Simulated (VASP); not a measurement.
A run of VASP 6.6.1 is set up as follows.

Contents of INCAR:

```
SYSTEM = SnO2
PREC = Accurate
ENCUT = 600
EDIFF = 1E-6
ISMEAR = 1
SIGMA = 0.1
LREAL = .FALSE.
LASPH = .TRUE.
NELM = 120
ALGO = Normal
ISIF = 2
LWAVE = .FALSE.
LCHARG = .TRUE.
LELF = .TRUE.
LVHAR = .TRUE.
NBANDS = 20
GGA_COMPAT = .FALSE.
```

KPOINTS

```
regular mesh
0
G
  8 8 8
  0 0 0
```

File POSCAR:

```
SnO2
1.0
    1.6170930000      0.9336290000      4.8005930000
   -1.6170930000      0.9336290000      4.8005930000
    0.0000000000     -1.8672580000      4.8005930000
Sn O
1 2
Direct
    0.5000000000      0.5000000000      0.5000000000
    0.2371700000      0.2371700000      0.2371700000
    0.7628300000      0.7628300000      0.7628300000
```

Potentials or basis: VASP PAW LDA potentials, release 64 (Sn_d, O).

The run is started by

```bash
$ cat potpaw_LDA.64/Sn_d/POTCAR potpaw_LDA.64/O/POTCAR > POTCAR
$ mpirun -np 1 vasp_std > vasp.out
```

Q: What does it give for the pressure?

A: -8.6 GPa.

Q: Estimate the largest force.

A: 0.618 eV/Å.

Forces in eV/Å, atoms in the order of the input:
```
Sn   0.000  0.000  0.000
O    0.000  0.000 -0.618
O    0.000  0.000  0.618
```

Caveat: the cell stands under tension.

Run time: the LDA single point behind this (3 atoms in its input) needed 4.6 min of wall time on one MPI rank of Intel Xeon 8481C. The host was shared with other jobs.
